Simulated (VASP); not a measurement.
# Si (Fd-3m) in VASP: a series of runs

Si is run at these levels: PBE; tasks: single point.

Program: VASP 6.6.1. These are calculated values, not measurements. Logs are shortened: lines on timing, memory, paths and dates and some standing lists are left out, and cuts for length are marked.

### 1 The cell of the first run

It takes space group Fd-3m (No. 227, cubic). The conventional cell has a = 5.456 Å, b = 5.456 Å, c = 5.456 Å, α = 90.00°, β = 90.00°, γ = 90.00°. Within 3.1 Å of Si (site symmetry -43m) lie 4 Si at 2.36 Å.

### 2 Single point, PBE (20.30 Å³/atom)

The input, INCAR:

```
SYSTEM = Si
ALGO = Normal
EDIFF = 1E-6
ENCUT = 500
GGA = PE
GGA_COMPAT = .False.
ISIF = 2
ISMEAR = 0
LASPH = .True.
LCHARG = .True.
LELF = .True.
LREAL = .False.
LVHAR = .True.
LWAVE = .False.
NBANDS = 11
NELM = 120
PREC = Accurate
SIGMA = 0.05
```

The input, KPOINTS:

```
k-points
0
Gamma
  6 6 6
  0 0 0
```

The input, POSCAR:

```
Si
1.0
    0.0000000000      2.7278276326      2.7278276326
    2.7278276326      0.0000000000      2.7278276326
    2.7278276326      2.7278276326      0.0000000000
Si
2
Direct
    0.5000000000      0.5000000000      0.5000000000
    0.7500000000      0.7500000000      0.7500000000
```

Potentials or basis: VASP PAW PBE potentials, release 64 (Si).

The run is started by

```bash
$ cat potpaw_PBE.64/Si/POTCAR > POTCAR
$ mpirun -np 1 vasp_std > vasp.out
```

OUTCAR:

```text
SYSTEM = Si
   EDIFF = 1E-6
   ENCUT = 500
   GGA = PE
   ISIF = 2
   ISMEAR = 0
   LASPH = .True.
   LREAL = .False.
   NELM = 120
   PREC = Accurate

 ion  position               nearest neighbor table
   1  0.500  0.500  0.500-   2 2.36   2 2.36   2 2.36   2 2.36
   2  0.750  0.750  0.750-   1 2.36   1 2.36   1 2.36   1 2.36

  LATTYP: Found a face centered cubic cell.
 ALAT       =     5.4556552652

  Lattice vectors:

 A1 = (   0.0000000000,   2.7278276326,   2.7278276326)
 A2 = (   2.7278276326,   0.0000000000,   2.7278276326)
 A3 = (   2.7278276326,   2.7278276326,   0.0000000000)

Analysis of symmetry for initial positions (statically):
=====================================================================
 Subroutine PRICEL returns:
 Original cell was already a primitive cell.

 Routine SETGRP: Setting up the symmetry group for a
 face centered cubic supercell.

 Subroutine GETGRP returns: Found 48 space group operations
 (whereof 24 operations were pure point group operations)
 out of a pool of 48 trial point group operations.

The static configuration has the point symmetry T_d .
 The point group associated with its full space group is O_h .

Analysis of symmetry for dynamics (positions and initial velocities):
=====================================================================
 Subroutine PRICEL returns:
 Original cell was already a primitive cell.

 Routine SETGRP: Setting up the symmetry group for a
 face centered cubic supercell.

 Subroutine GETGRP returns: Found 48 space group operations
 (whereof 24 operations were pure point group operations)
 out of a pool of 48 trial point group operations.

The dynamic configuration has the point symmetry T_d .
 The point group associated with its full space group is O_h .

 Subroutine INISYM returns: Found 48 space group operations
 (whereof 24 operations are pure point group operations),
 and found     1 'primitive' translations

----------------------------------------------------------------------------------------

                                     Primitive cell

  volume of cell :      40.5958

  direct lattice vectors                    reciprocal lattice vectors
     0.000000000  2.727827633  2.727827633    -0.183296039  0.183296039  0.183296039
     2.727827633  0.000000000  2.727827633     0.183296039 -0.183296039  0.183296039
     2.727827633  2.727827633  0.000000000     0.183296039  0.183296039 -0.183296039

  length of vectors
     3.857730834  3.857730834  3.857730834     0.317478052  0.317478052  0.317478052

  position of ions in fractional coordinates (direct lattice)
     0.500000000  0.500000000  0.500000000
     0.750000000  0.750000000  0.750000000

  ion indices of the primitive-cell ions
   primitive index   ion index
                 1           1
                 2           2

----------------------------------------------------------------------------------------

 KPOINTS: k-points

Automatic generation of k-mesh.
 Grid dimensions read from file:
 generate k-points for:    6    6    6

 Generating k-lattice:

  Cartesian coordinates                     Fractional coordinates (reciprocal lattice)
    -0.030549340  0.030549340  0.030549340     0.166666667  0.000000000  0.000000000
     0.030549340 -0.030549340  0.030549340     0.000000000  0.166666667  0.000000000
     0.030549340  0.030549340 -0.030549340     0.000000000  0.000000000  0.166666667

  Length of vectors
     0.052913009  0.052913009  0.052913009

  Shift w.r.t. Gamma in fractional coordinates (k-lattice)
     0.000000000  0.000000000  0.000000000

 Subroutine IBZKPT returns following result:
 ===========================================

 Found     16 irreducible k-points:

 Following reciprocal coordinates:
            Coordinates               Weight
  0.000000  0.000000  0.000000      1.000000
  0.166667  0.000000  0.000000      8.000000
  0.333333  0.000000  0.000000      8.000000
  0.500000  0.000000  0.000000      4.000000
  0.166667  0.166667  0.000000      6.000000
  0.333333  0.166667  0.000000     24.000000
[... 8 lines left out ...]
 -0.333333  0.333333  0.166667     24.000000
 -0.333333  0.500000  0.166667     12.000000
   k-points           NKPTS =     16   k-points in BZ     NKDIM =     16   number of bands    NBANDS=     11
   number of dos      NEDOS =    301   number of ions     NIONS =      2
   total plane-waves  NPLWV =  21952
   dimension x,y,z NGX =    28 NGY =   28 NGZ =   28
   dimension x,y,z NGXF=    56 NGYF=   56 NGZF=   56
   ions per type =               2
   NGX,Y,Z   is equivalent  to a cutoff of  12.07, 12.07, 12.07 a.u.
   NGXF,Y,Z  is equivalent  to a cutoff of  24.13, 24.13, 24.13 a.u.
 SYSTEM =  Si
   PREC   = accura    normal or accurate (medium, high low for compatibility)
   ISTART =      0    job   : 0-new  1-cont  2-samecut
   ICHARG =      2    charge: 1-file 2-atom 10-const
   ISPIN  =      1    spin polarized calculation?
   LNONCOLLINEAR =      F non collinear calculations
   LSORBIT =      F    spin-orbit coupling
   LASPH  =      T    aspherical Exc in radial PAW
   ENCUT  =  500.0 eV  36.75 Ry    6.06 a.u.   7.03  7.03  7.03*2*pi/ulx,y,z
   NELM   =    120;   NELMIN=  2; NELMDL= -5     # of ELM steps
   EDIFF  = 0.1E-05   stopping-criterion for ELM
   LREAL  =      F    real-space projection
   EDIFFG = 0.1E-04   stopping-criterion for IOM
   NSW    =      0    number of steps for IOM
   IBRION =     -1    ionic relax: 0-MD 1-quasi-New 2-CG
   NFREE  =      0    steps in history (QN), initial steepest desc. (CG)
   ISIF   =      2    stress and relaxation
   ISYM   =      2    0-nonsym 1-usesym 2-fastsym
   POTIM  = 0.5000    time-step for ionic-motion
   TEBEG  =    0.0;   TEEND  =   0.0 temperature during run
   PSTRESS=    0.0 pullay stress
   NELECT =       8.0000    total number of electrons
   NUPDOWN=      -1.0000    fix difference up-down
   EMIN   =  10.00;   EMAX   =-10.00  energy-range for DOS
   EFERMI =   0.00;   METHOD = LEGACY
   ISMEAR =     0;   SIGMA  =   0.05  broadening in eV -4-tet -1-fermi 0-gaus
   EFERMI_NEDOS =   21; number of points for ismear=-14 and -15
   IALGO  =     38    algorithm
   IMIX   =      4    mixing-type and parameters
     AMIX     =   0.40;   BMIX     =  1.00
     AMIX_MAG =   1.60;   BMIX_MAG =  1.00
  volume/ion in A,a.u.               =      20.30       136.98
  Fermi-wavevector in a.u.,A,eV,Ry     =   0.952675  1.800294 12.348496  0.907589
  Thomas-Fermi vector in A             =   2.081259
   LORBIT       =      0    0 simple, 1 ext, 2 COOP (PROOUT), +10 PAW based schemes
   GGA     = PE    functional components
   LHFCALC =     F    Hartree Fock is set to
   AEXX    =    0.0000 exact exchange contribution
   IVDW    =     0    specifies the selected vdW correction
   LEPSILON=     F    determine dielectric tensor
   LRPA    =     F    only Hartree local field effects (RPA)
 non-spin polarized calculation
 Gauss-broadening in eV      SIGMA  =   0.05
  energy-cutoff  :      500.00
  volume of cell :       40.60
 maximum number of plane-waves:      1056
   NGX = 13   NGY = 13   NGZ = 13

 number of electron       8.0000000 magnetization

 Free energy of the ion-electron system (eV)
  ---------------------------------------------------
  ext. energy  EPLUGINS =         0.00000000
  ---------------------------------------------------
  free energy    TOTEN  =       -10.82561597 eV

  energy without entropy =      -10.82561597  energy(sigma->0) =      -10.82561597

 E-fermi :   5.9520     XC(G=0):  -9.3507

 val. band max:        5.6954191803   @ k =   0.0000   0.0000   0.0000
 cond. band min:       6.4299760767   @ k =   0.5000   0.5000   0.0000
 fundamental gap:      0.7345568964
 Fermi energy:         5.9520314820

 k-point     1 :       0.0000    0.0000    0.0000
  band No.  band energies     occupation
      1      -6.1694      2.00000
      2       5.6954      2.00000
      3       5.6954      2.00000
      4       5.6954      2.00000
      5       8.2522      0.00000
      6       8.2522      0.00000
      7       8.2522      0.00000
      8       8.9117      0.00000
      9      13.4045      0.00000
     10      13.4045      0.00000
     11      13.6001      0.00000

 k-point     2 :       0.1667    0.0000    0.0000
  band No.  band energies     occupation
      1      -5.8125      2.00000
      2       3.3264      2.00000
      3       5.2512      2.00000
      4       5.2512      2.00000
      5       8.0033      0.00000
      6       8.8919      0.00000
      7       8.8919      0.00000
      8      11.0350      0.00000
      9      12.7766      0.00000
     10      12.7766      0.00000
     11      14.7253      0.00000

 k-point     3 :       0.3333    0.0000    0.0000
  band No.  band energies     occupation
      1      -4.8100      2.00000
      2       0.4038      2.00000
      3       4.7067      2.00000
      4       4.7067      2.00000
      5       7.4119      0.00000
      6       9.1973      0.00000
      7       9.1973      0.00000
      8      13.5085      0.00000
      9      13.6572      0.00000
     10      13.6572      0.00000
     11      14.7230      0.00000

 k-point     4 :       0.5000    0.0000    0.0000
  band No.  band energies     occupation
      1      -3.8723      2.00000
      2      -1.2079      2.00000
      3       4.5100      2.00000
      4       4.5100      2.00000
      5       7.1860      0.00000
      6       9.0384      0.00000
      7       9.0384      0.00000
      8      13.4042      0.00000
      9      16.2063      0.00000
     10      16.2063      0.00000
     11      16.9383      0.00000
[... 127 lines left out ...]
 k-point    14 :       0.5000    0.3333    0.1667
  band No.  band energies     occupation
      1      -3.9084      2.00000
      2       0.0761      2.00000
      3       2.1773      2.00000
      4       3.4340      2.00000
      5       8.5414      0.00000
      6       9.4112      0.00000
      7       9.8912      0.00000
      8      12.7060      0.00000
      9      14.6319      0.00000
     10      15.5292      0.00000
     11      18.5986      0.00000

 k-point    15 :      -0.3333    0.3333    0.1667
  band No.  band energies     occupation
      1      -2.9396      2.00000
      2      -1.1055      2.00000
      3       1.7409      2.00000
      4       2.9756      2.00000
      5       9.0547      0.00000
      6       9.2258      0.00000
      7      11.7657      0.00000
      8      12.1611      0.00000
      9      13.1922      0.00000
     10      16.7214      0.00000
     11      17.5555      0.00000

 k-point    16 :      -0.3333    0.5000    0.1667
  band No.  band energies     occupation
      1      -1.9589      2.00000
      2      -1.9589      2.00000
      3       2.1055      2.00000
      4       2.1055      2.00000
      5       8.4439      0.00000
      6       8.4439      0.00000
      7      12.4080      0.00000
      8      12.4080      0.00000
      9      16.1868      0.00000
     10      16.1868      0.00000
     11      18.5435      0.00000

------------------------ aborting loop because EDIFF is reached ----------------------------------------

  FORCE on cell =-STRESS in cart. coord.  units (eV):
  Direction    XX          YY          ZZ          XY          YZ          ZX
  --------------------------------------------------------------------------------------
  -------------------------------------------------------------------------------------
  Total        0.1802560      0.1802560      0.1802560     -0.0000000      0.0000000     -0.0000000
  in kB        7.1140950      7.1140950      7.1140950     -0.0000000      0.0000000     -0.0000000
  external PRESSURE =       7.1140950 kB  Pullay stress =       0.0000000 kB

 VOLUME and BASIS-vectors are now :
 -----------------------------------------------------------------------------
  energy-cutoff  :      500.00
  volume of cell :       40.60
      direct lattice vectors                 reciprocal lattice vectors
     0.000000000  2.727827633  2.727827633    -0.183296039  0.183296039  0.183296039
     2.727827633  0.000000000  2.727827633     0.183296039 -0.183296039  0.183296039
     2.727827633  2.727827633  0.000000000     0.183296039  0.183296039 -0.183296039

 POSITION                                       TOTAL-FORCE (eV/Angst)
 -----------------------------------------------------------------------------------
      2.72783      2.72783      2.72783         0.000000      0.000000      0.000000
      4.09174      4.09174      4.09174        -0.000000     -0.000000     -0.000000
 -----------------------------------------------------------------------------------
    total drift:                                0.000000      0.000000     -0.000000

  FREE ENERGIE OF THE ION-ELECTRON SYSTEM (eV)
  ---------------------------------------------------
  free  energy   TOTEN  =       -10.8256159703 eV

  energy  without entropy=      -10.8256159703  energy(sigma->0) =      -10.82561597
```

It took 6.6 s on 1 thread of Intel Xeon 8481C, shared host; peak memory 0.14 GiB.

What came out:

| Item | Value |
| --- | --- |
| Free energy | -10.8256 eV |
| Pressure | 0.7 GPa |
| Band gap on the k mesh | 0.73 eV (least direct gap 2.56 eV) |

A k mesh can miss the band edges.

[end of part 1 of 2]
